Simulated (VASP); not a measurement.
# HfO2 (Fm-3m) in VASP: notebook

Runs on HfO2. Level: PBE. Tasks: single point.

Program: VASP 6.6.1. These are calculated values, not measurements. Logs are shortened: lines on timing, memory, paths and dates and some standing lists are left out, and cuts for length are marked.

## Step 1: The cell of the first run

It takes space group Fm-3m (No. 225, cubic). Conventional cell: a = 5.189 Å, b = 5.189 Å, c = 5.189 Å, α = 90.00°, β = 90.00°, γ = 90.00°. Within 3.0 Å of Hf (site symmetry m-3m) lie 8 O at 2.25 Å. Within 3.0 Å of O (site symmetry -43m) lie 4 Hf at 2.25 Å and 6 O at 2.59 Å.

## Step 2: Single point, PBE

The input, INCAR:

```
ALGO     = Normal         # electronic algorithm
EDIFF    = 1E-6           # SCF threshold, eV
ENCUT    = 600            # plane-wave cutoff, eV
GGA      = PE             # functional
GGA_COMPAT= False        
ISIF     = 2              # what is computed and relaxed
ISMEAR   = 0              # smearing method
LASPH    = True           # aspherical terms in the spheres
LCHARG   = False          # write CHGCAR
LREAL    = False          # projectors in reciprocal space
LWAVE    = False          # write WAVECAR
NBANDS   = 18             # bands
NELM     = 120            # most SCF steps
PREC     = Accurate       # precision mode
SIGMA    = 0.05           # smearing width, eV
```

The input, KPOINTS:

```
k-points
0
Gamma
  6 6 6
```

The input, POSCAR:

```
HfO2
1.0
    0.0000000000      2.5946479125      2.5946479125
    2.5946479125      0.0000000000      2.5946479125
    2.5946479125      2.5946479125      0.0000000000
Hf O
1 2
Direct
    0.0000000000      0.0000000000      0.0000000000
    0.2500000000      0.2500000000      0.2500000000
    0.7500000000      0.7500000000      0.7500000000
```

Potentials or basis: VASP PAW PBE potentials, release 64 (Hf_pv, O).

Started as:

```console
cat potpaw_PBE.64/Hf_pv/POTCAR potpaw_PBE.64/O/POTCAR > POTCAR
mpirun -np 1 vasp_std > vasp.out
```

OUTCAR:

```text
EDIFF = 1E-6
   ENCUT = 600
   GGA = PE
   ISIF = 2
   ISMEAR = 0
   LASPH = True
   LREAL = False
   NELM = 120
   PREC = Accurate

 ion  position               nearest neighbor table
   1  0.000  0.000  0.000-   3 2.25   3 2.25   3 2.25   2 2.25   3 2.25   2 2.25   2 2.25   2 2.25

   2  0.250  0.250  0.250-   1 2.25   1 2.25   1 2.25   1 2.25
   3  0.750  0.750  0.750-   1 2.25   1 2.25   1 2.25   1 2.25

  LATTYP: Found a face centered cubic cell.
 ALAT       =     5.1892958250

  Lattice vectors:

 A1 = (   0.0000000000,   2.5946479125,   2.5946479125)
 A2 = (   2.5946479125,   0.0000000000,   2.5946479125)
 A3 = (   2.5946479125,   2.5946479125,   0.0000000000)

Analysis of symmetry for initial positions (statically):
=====================================================================
 Subroutine PRICEL returns:
 Original cell was already a primitive cell.

 Routine SETGRP: Setting up the symmetry group for a
 face centered cubic supercell.

 Subroutine GETGRP returns: Found 48 space group operations
 (whereof 48 operations were pure point group operations)
 out of a pool of 48 trial point group operations.

The static configuration has the point symmetry O_h .

Analysis of symmetry for dynamics (positions and initial velocities):
=====================================================================
 Subroutine PRICEL returns:
 Original cell was already a primitive cell.

 Routine SETGRP: Setting up the symmetry group for a
 face centered cubic supercell.

 Subroutine GETGRP returns: Found 48 space group operations
 (whereof 48 operations were pure point group operations)
 out of a pool of 48 trial point group operations.

The dynamic configuration has the point symmetry O_h .

 Subroutine INISYM returns: Found 48 space group operations
 (whereof 48 operations are pure point group operations),
 and found     1 'primitive' translations

----------------------------------------------------------------------------------------

                                     Primitive cell

  volume of cell :      34.9354

  direct lattice vectors                    reciprocal lattice vectors
     0.000000000  2.594647913  2.594647913    -0.192704373  0.192704373  0.192704373
     2.594647913  0.000000000  2.594647913     0.192704373 -0.192704373  0.192704373
     2.594647913  2.594647913  0.000000000     0.192704373  0.192704373 -0.192704373

  length of vectors
     3.669386267  3.669386267  3.669386267     0.333773765  0.333773765  0.333773765

  position of ions in fractional coordinates (direct lattice)
     0.000000000  0.000000000  0.000000000
     0.250000000  0.250000000  0.250000000
     0.750000000  0.750000000  0.750000000

  ion indices of the primitive-cell ions
   primitive index   ion index
                 1           1
                 2           2
                 3           3

----------------------------------------------------------------------------------------

 KPOINTS: k-points

Automatic generation of k-mesh.
 Grid dimensions read from file:
 generate k-points for:    6    6    6

 Generating k-lattice:

  Cartesian coordinates                     Fractional coordinates (reciprocal lattice)
    -0.032117396  0.032117396  0.032117396     0.166666667  0.000000000  0.000000000
     0.032117396 -0.032117396  0.032117396     0.000000000  0.166666667  0.000000000
     0.032117396  0.032117396 -0.032117396     0.000000000  0.000000000  0.166666667

  Length of vectors
     0.055628961  0.055628961  0.055628961

  Shift w.r.t. Gamma in fractional coordinates (k-lattice)
     0.000000000  0.000000000  0.000000000

 Subroutine IBZKPT returns following result:
 ===========================================

 Found     16 irreducible k-points:

 Following reciprocal coordinates:
            Coordinates               Weight
  0.000000  0.000000  0.000000      1.000000
  0.166667  0.000000  0.000000      8.000000
  0.333333  0.000000  0.000000      8.000000
  0.500000  0.000000  0.000000      4.000000
  0.166667  0.166667  0.000000      6.000000
  0.333333  0.166667  0.000000     24.000000
[... 8 lines left out ...]
 -0.333333  0.333333  0.166667     24.000000
 -0.333333  0.500000  0.166667     12.000000
   k-points           NKPTS =     16   k-points in BZ     NKDIM =     16   number of bands    NBANDS=     18
   number of dos      NEDOS =    301   number of ions     NIONS =      3
   total plane-waves  NPLWV =  27000
   dimension x,y,z NGX =    30 NGY =   30 NGZ =   30
   dimension x,y,z NGXF=    60 NGYF=   60 NGZF=   60
   ions per type =               1   2
   NGX,Y,Z   is equivalent  to a cutoff of  13.59, 13.59, 13.59 a.u.
   NGXF,Y,Z  is equivalent  to a cutoff of  27.18, 27.18, 27.18 a.u.
 SYSTEM =  unknown system
   PREC   = accura    normal or accurate (medium, high low for compatibility)
   ISTART =      0    job   : 0-new  1-cont  2-samecut
   ICHARG =      2    charge: 1-file 2-atom 10-const
   ISPIN  =      1    spin polarized calculation?
   LNONCOLLINEAR =      F non collinear calculations
   LSORBIT =      F    spin-orbit coupling
   LASPH  =      T    aspherical Exc in radial PAW
   ENCUT  =  600.0 eV  44.10 Ry    6.64 a.u.   7.33  7.33  7.33*2*pi/ulx,y,z
   NELM   =    120;   NELMIN=  2; NELMDL= -5     # of ELM steps
   EDIFF  = 0.1E-05   stopping-criterion for ELM
   LREAL  =      F    real-space projection
   EDIFFG = 0.1E-04   stopping-criterion for IOM
   NSW    =      0    number of steps for IOM
   IBRION =     -1    ionic relax: 0-MD 1-quasi-New 2-CG
   NFREE  =      0    steps in history (QN), initial steepest desc. (CG)
   ISIF   =      2    stress and relaxation
   ISYM   =      2    0-nonsym 1-usesym 2-fastsym
   POTIM  = 0.5000    time-step for ionic-motion
   TEBEG  =    0.0;   TEEND  =   0.0 temperature during run
   PSTRESS=    0.0 pullay stress
   NELECT =      22.0000    total number of electrons
   NUPDOWN=      -1.0000    fix difference up-down
   EMIN   =  10.00;   EMAX   =-10.00  energy-range for DOS
   EFERMI =   0.00;   METHOD = LEGACY
   ISMEAR =     0;   SIGMA  =   0.05  broadening in eV -4-tet -1-fermi 0-gaus
   EFERMI_NEDOS =   21; number of points for ismear=-14 and -15
   IALGO  =     38    algorithm
   IMIX   =      4    mixing-type and parameters
     AMIX     =   0.40;   BMIX     =  1.00
     AMIX_MAG =   1.60;   BMIX_MAG =  1.00
  volume/ion in A,a.u.               =      11.65        78.59
  Fermi-wavevector in a.u.,A,eV,Ry     =   1.403225  2.651711 26.790418  1.969040
  Thomas-Fermi vector in A             =   2.525908
   LORBIT       =      0    0 simple, 1 ext, 2 COOP (PROOUT), +10 PAW based schemes
   GGA     = PE    functional components
   LHFCALC =     F    Hartree Fock is set to
   AEXX    =    0.0000 exact exchange contribution
   IVDW    =     0    specifies the selected vdW correction
   LEPSILON=     F    determine dielectric tensor
   LRPA    =     F    only Hartree local field effects (RPA)
 non-spin polarized calculation
 Gauss-broadening in eV      SIGMA  =   0.05
  energy-cutoff  :      600.00
  volume of cell :       34.94
 maximum number of plane-waves:      1211
 NGX is ok and might be reduce to    30
   NGX = 15   NGY = 15   NGZ = 15

 number of electron      22.0000000 magnetization

 Free energy of the ion-electron system (eV)
  ---------------------------------------------------
  ext. energy  EPLUGINS =         0.00000000
  ---------------------------------------------------
  free energy    TOTEN  =       -30.14260701 eV

  energy without entropy =      -30.14260701  energy(sigma->0) =      -30.14260701

 E-fermi :   4.0039     XC(G=0): -11.4697

 val. band max:        3.6966550460   @ k =   0.5000   0.5000   0.0000
 cond. band min:       7.3082732892   @ k =   0.5000   0.5000   0.0000
 fundamental gap:      3.6116182433
 Fermi energy:         4.0039372128

 k-point     1 :       0.0000    0.0000    0.0000
  band No.  band energies     occupation
      1     -26.3176      2.00000
      2     -26.3176      2.00000
      3     -26.3176      2.00000
      4     -14.6118      2.00000
      5     -11.9187      2.00000
      6      -1.2334      2.00000
[... 10 lines left out ...]
     17      13.2622      0.00000
     18      16.7795      0.00000

 k-point     2 :       0.1667    0.0000    0.0000
  band No.  band energies     occupation
      1     -26.3981      2.00000
      2     -26.3268      2.00000
      3     -26.3268      2.00000
      4     -14.3130      2.00000
      5     -12.1561      2.00000
      6      -0.9960      2.00000
[... 10 lines left out ...]
     17      12.8958      0.00000
     18      16.3815      0.00000

 k-point     3 :       0.3333    0.0000    0.0000
  band No.  band energies     occupation
      1     -26.5525      2.00000
      2     -26.3450      2.00000
      3     -26.3450      2.00000
      4     -13.7247      2.00000
      5     -12.5338      2.00000
      6      -0.5035      2.00000
[... 10 lines left out ...]
     17      12.6576      0.00000
     18      15.1026      0.00000

 k-point     4 :       0.5000    0.0000    0.0000
  band No.  band energies     occupation
      1     -26.6267      2.00000
      2     -26.3541      2.00000
      3     -26.3541      2.00000
      4     -13.4831      2.00000
      5     -12.6275      2.00000
      6      -0.2615      2.00000
[... 10 lines left out ...]
     17      12.5290      0.00000
     18      15.2358      0.00000

 k-point     5 :       0.1667    0.1667    0.0000
  band No.  band energies     occupation
      1     -26.4041      2.00000
      2     -26.3401      2.00000
      3     -26.3401      2.00000
      4     -14.2053      2.00000
      5     -12.2352      2.00000
      6      -0.9695      2.00000
[... 10 lines left out ...]
     17      12.6975      0.00000
     18      16.3965      0.00000

 k-point     6 :       0.3333    0.1667    0.0000
  band No.  band energies     occupation
      1     -26.5159      2.00000
      2     -26.3674      2.00000
      3     -26.3604      2.00000
      4     -13.6824      2.00000
      5     -12.5691      2.00000
      6      -0.6125      2.00000
[... 10 lines left out ...]
     17      12.7636      0.00000
     18      15.9863      0.00000

 k-point     7 :       0.5000    0.1667    0.0000
  band No.  band energies     occupation
      1     -26.5966      2.00000
      2     -26.4041      2.00000
      3     -26.3674      2.00000
      4     -13.3188      2.00000
      5     -12.7211      2.00000
      6      -0.7117      2.00000
[... 10 lines left out ...]
     17      13.6916      0.00000
     18      15.5431      0.00000

 k-point     8 :      -0.3333    0.1667    0.0000
  band No.  band energies     occupation
      1     -26.5709      2.00000
      2     -26.4125      2.00000
      3     -26.3542      2.00000
      4     -13.4009      2.00000
      5     -12.6971      2.00000
      6      -0.7919      2.00000
[... 10 lines left out ...]
     17      13.6772      0.00000
     18      15.5044      0.00000
[... 61 lines left out ...]
     17      14.8193      0.00000
     18      16.6333      0.00000

 k-point    12 :      -0.3333    0.3333    0.0000
  band No.  band energies     occupation
      1     -26.5366      2.00000
      2     -26.5166      2.00000
      3     -26.3786      2.00000
      4     -13.0592      2.00000
      5     -12.8379      2.00000
      6      -1.3658      2.00000
[... 10 lines left out ...]
     17      15.1930      0.00000
     18      16.2172      0.00000

 k-point    13 :       0.5000    0.5000    0.0000
  band No.  band energies     occupation
      1     -26.6441      2.00000
      2     -26.4072      2.00000
      3     -26.4072      2.00000
      4     -13.0207      2.00000
      5     -12.8039      2.00000
      6      -2.3331      2.00000
[... 10 lines left out ...]
     17      16.0858      0.00000
     18      16.4959      0.00000

 k-point    14 :       0.5000    0.3333    0.1667
  band No.  band energies     occupation
      1     -26.5583      2.00000
      2     -26.4360      2.00000
      3     -26.3751      2.00000
      4     -13.2317      2.00000
      5     -12.8001      2.00000
      6      -0.9358      2.00000
[... 10 lines left out ...]
     17      13.9907      0.00000
     18      16.2792      0.00000

 k-point    15 :      -0.3333    0.3333    0.1667
  band No.  band energies     occupation
      1     -26.5589      2.00000
      2     -26.4848      2.00000
      3     -26.3881      2.00000
      4     -13.0567      2.00000
      5     -12.8407      2.00000
      6      -0.9280      2.00000
[... 10 lines left out ...]
     17      15.0471      0.00000
     18      16.1002      0.00000

 k-point    16 :      -0.3333    0.5000    0.1667
  band No.  band energies     occupation
      1     -26.5861      2.00000
      2     -26.4677      2.00000
      3     -26.4081      2.00000
      4     -12.9648      2.00000
      5     -12.8564      2.00000
      6      -1.7852      2.00000
[... 10 lines left out ...]
     17      16.2179      0.00000
     18      16.6501      0.00000

------------------------ aborting loop because EDIFF is reached ----------------------------------------

  FORCE on cell =-STRESS in cart. coord.  units (eV):
  Direction    XX          YY          ZZ          XY          YZ          ZX
  --------------------------------------------------------------------------------------
  -------------------------------------------------------------------------------------
  Total       -3.2951260     -3.2951260     -3.2951260     -0.0000000      0.0000000     -0.0000000
  in kB     -151.1183868   -151.1183868   -151.1183868     -0.0000000      0.0000000     -0.0000000
  external PRESSURE =    -151.1183868 kB  Pullay stress =       0.0000000 kB

 VOLUME and BASIS-vectors are now :
 -----------------------------------------------------------------------------
  energy-cutoff  :      600.00
  volume of cell :       34.94
      direct lattice vectors                 reciprocal lattice vectors
     0.000000000  2.594647913  2.594647913    -0.192704373  0.192704373  0.192704373
     2.594647913  0.000000000  2.594647913     0.192704373 -0.192704373  0.192704373
     2.594647913  2.594647913  0.000000000     0.192704373  0.192704373 -0.192704373

 POSITION                                       TOTAL-FORCE (eV/Angst)
 -----------------------------------------------------------------------------------
      0.00000      0.00000      0.00000        -0.000000     -0.000000     -0.000000
      1.29732      1.29732      1.29732        -0.000000      0.000000     -0.000000
      3.89197      3.89197      3.89197         0.000000     -0.000000      0.000000
 -----------------------------------------------------------------------------------
    total drift:                                0.000000     -0.000000      0.000000

  FREE ENERGIE OF THE ION-ELECTRON SYSTEM (eV)
  ---------------------------------------------------
  free  energy   TOTEN  =       -30.1426070053 eV

  energy  without entropy=      -30.1426070053  energy(sigma->0) =      -30.14260701
```

Wall time 24 s (1 thread of Intel Xeon 8481C, shared host); peak memory 0.17 GiB.

Results:

- Free energy: -30.1426 eV
- Pressure: -15.1 GPa
- Band gap on the k mesh: 3.61 eV

Caveat: the cell stands under tension; spin-orbit coupling is left out, which moves the levels of the heavy elements. A k mesh can miss the band edges.

[end of part 1 of 2]
